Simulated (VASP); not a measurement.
Wanted: the native input for a VASP 6.6.1 run.

```
Task                   : single point
Functional             : LDA
Potentials or basis    : VASP PAW LDA potentials, release 64 (Sn_d, Se)
Cutoff                 : 500 eV
k mesh                 : 6 × 6 × 2
Occupations            : gaussian, width 0.01 eV
Spin                   : no spin polarisation
Dipole correction      : no
Further INCAR settings : ALGO = Normal; EDIFF = 1e-06; NBANDS = 20
```

The structure of SnSe2 lies in POSCAR:

```
SnSe2
1.0
    3.8251493193      0.0000000000      0.0000000000
   -1.9125746596      3.3126764838      0.0000000000
    0.0000000000      0.0000000000      6.2270792392
Sn Se
1 2
Direct
    0.0000000000      0.0000000000      0.0000000000
    0.3333333333      0.6666666667      0.2530782152
    0.6666666667      0.3333333333      0.7469217848
```

These files were run (other wordings do the same):

INCAR

```
SYSTEM = SnSe2
PREC = Accurate
ENCUT = 500
EDIFF = 1E-6
ISMEAR = 0
SIGMA = 0.01
LREAL = .False.
LASPH = .True.
NELM = 120
ALGO = Normal
ISIF = 2
LWAVE = .False.
LCHARG = .False.
NBANDS = 20
GGA_COMPAT = .False.
```

KPOINTS

```
regular mesh
0
Gamma
  6 6 2
  0 0 0
```

Potentials or basis: VASP PAW LDA potentials, release 64 (Sn_d, Se).

Launch:

```sh
$ cat potpaw_LDA.64/Sn_d/POTCAR potpaw_LDA.64/Se/POTCAR > POTCAR
$ mpirun -np 1 vasp_std > vasp.out
```

Results of the run:

```yaml
Pressure: -1.5 GPa
Largest_force: 0.013 eV/Å
Band_gap_on_the_k_mesh: 0.67 eV (least direct gap 0.93 eV)
```

Caveat: the k points lie up to 0.50 Å⁻¹ apart; semilocal functionals underestimate gaps, and a narrow one can read as zero; spin-orbit coupling is left out, which moves the levels of the heavy elements.

Wall time 13 s on 1 thread of Intel Xeon 8481C (shared host), peak memory 0.16 GiB.
